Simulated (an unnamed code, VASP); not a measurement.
## One calculation of I, two programs

```xyz
1
Lattice="0.0000 2.3656 3.9098 2.1922 0.0000 3.9098 2.1922 2.3656 0.0000" Properties=species:S:1:pos:R:3 pbc="T T T"
I     0.0000    0.0000    0.0000
```

Alike in both runs: functional r2SCAN; k mesh 5 × 5 × 5; occupations fermi-dirac, width 0.05 eV; no spin polarisation.

|  | VASP | unnamed code |
| --- | --- | --- |
| version | VASP 6.6.1 | unnamed code |
| potentials or method | VASP PAW PBE potentials, release 64 (I) | unnamed-code PAW |
| plane-wave cutoff (eV) | 520 | 500 |
| valence electrons in the cell | 7 | 17 |
| task | single point | band structure |

|  | VASP | unnamed code | unnamed code less VASP |
| --- | --- | --- | --- |
| gap on the k mesh at the Fermi level (eV) | none | none | - |
| pressure (GPa) | -0.1 | 0.0 | +0.05 |
| traceless stress, the component that is largest in VASP (GPa) | -0.68 | -0.67 | +0.008 |

VASP's potentials were made for PBE, not for r2SCAN. A gap of «none» marks a metal or a gap that the smearing closes. With one functional, cell and mesh, what is left measures potentials, basis and numerics. VASP's potentials hold 7 valence electrons a cell and the unnamed code's 17, so a difference there can come from the potentials and not from the codes.

The k mesh is coarse, so the values compare programs but aren't converged. Spin-orbit coupling is off throughout.

How long it took:

- unnamed code: 3.5 s of wall time on 2 threads of an Arm Neoverse V2, started by `dft run input.yaml --threads 2 --pin off --max-ram 5632MiB --backend cpu --events-out ev --progress --plain --runs-dir out`.

Each run was timed once on a host shared with other jobs, which can slow it. A run may also have computed things that aren't shown. The unnamed code was a development build.
